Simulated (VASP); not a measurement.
# Co: single point with RPBE

Co:

```
CELL_PARAMETERS angstrom
-1.33621 1.33621 1.33621
1.33621 -1.33621 1.33621
1.33621 1.33621 -1.33621
ATOMIC_POSITIONS crystal
Co 0.00000 0.00000 0.00000
```

This cell differs from its parent crystal: volume scaled by 0.88.

```json
{
 "Program": "VASP 6.6.1",
 "Task": "single point",
 "Functional": "RPBE",
 "Potentials or basis": "VASP PAW PBE potentials, release 64 (Co)",
 "Cutoff": "520 eV",
 "k mesh": "18 × 18 × 18",
 "Occupations": "fermi-dirac, width 0.1 eV",
 "Spin": "no spin polarisation",
 "Dipole correction": "no",
 "Further INCAR settings": "ALGO = Normal; EDIFF = 1e-06; NBANDS = 10"
}
```

* Pressure: 36.2 GPa

Levels at points of the mesh, in eV from the Fermi level:
| k point | band 1 | band 2 | band 3 | band 4 | band 5 | band 6 | band 7 | band 8 | band 9 | band 10 |
| --- | --- | --- | --- | --- | --- | --- | --- | --- | --- | --- |
| (0.00, 0.00, 0.00) | -9.58 | -2.10 | -2.10 | -2.10 | -0.33 | -0.33 | 27.03 | 27.03 | 27.03 | 33.47 |
| (0.50, 0.00, 0.00) | -5.27 | -3.41 | -0.36 | -0.09 | 0.35 | 1.04 | 8.68 | 20.03 | 22.80 | 26.22 |
| (0.50, 0.50, 0.50) | -4.99 | -4.99 | 0.73 | 0.73 | 0.73 | 11.05 | 11.05 | 11.05 | 17.55 | 17.55 |

Wall time 18 s on 1 thread of Intel(R) Xeon(R) Platinum 8259CL CPU @ 2.50GHz (Skylake/Cascade Lake) (shared host), peak memory 0.13 GiB.

Caveat: the PAW data sets were made with another functional, which shifts forces and pressure a little; the run has no spin polarisation. Spin polarisation is off, so any magnetic state and its effect on volume and gap are missing.
